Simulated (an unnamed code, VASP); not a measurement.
WS2 in VASP and in the unnamed code

```xyz
3
Lattice="1.6042 0.9262 5.5255 -1.6042 0.9262 5.5255 0.0000 -1.8523 5.5255" Properties=species:S:1:pos:R:3 pbc="T T T"
W     0.0000    0.0000   16.5660
S     0.0000    0.0000   12.5234
S     0.0000    0.0000    9.5557
```

Alike in both runs: task single point; functional PBEsol; dispersion D3(BJ); k mesh 12 × 12 × 12; occupations gaussian, width 0.05 eV; no spin polarisation.

|  | VASP | unnamed code |
| --- | --- | --- |
| version | VASP 6.6.1 | unnamed code |
| potentials or method | VASP PAW PBE potentials, release 64 (W_sv, S) | scalar-relativistic, plane waves, PAW |
| plane-wave cutoff (eV) | 520 | 420 |
| valence electrons in the cell | 26 | 26 |

```tsv
	VASP	unnamed code	unnamed code less VASP
pressure (GPa)	1.5	1.3	-0.17
traceless stress, the component that is largest in VASP (GPa)	11.11	11.01	-0.097
rms of the force components (eV/Å)	0.485	0.476	-0.0085
```

VASP's potentials were made for PBE, not for PBEsol. Atom by atom the forces differ by 0.008 eV/Å (rms over components).

Neither program's run includes spin-orbit coupling.

Cost of the runs:

- unnamed code: 20 s of wall time on 1 thread of an AMD EPYC 7R43 (Zen 3), started by `dft run input.yaml --threads 1 --pin off --max-ram 2560MiB --backend cpu --events-out ev --progress --plain --runs-dir out`.

Each run was timed once on a shared host, so it is rough. A run may also have computed things that aren't shown. The unnamed code was a development build.
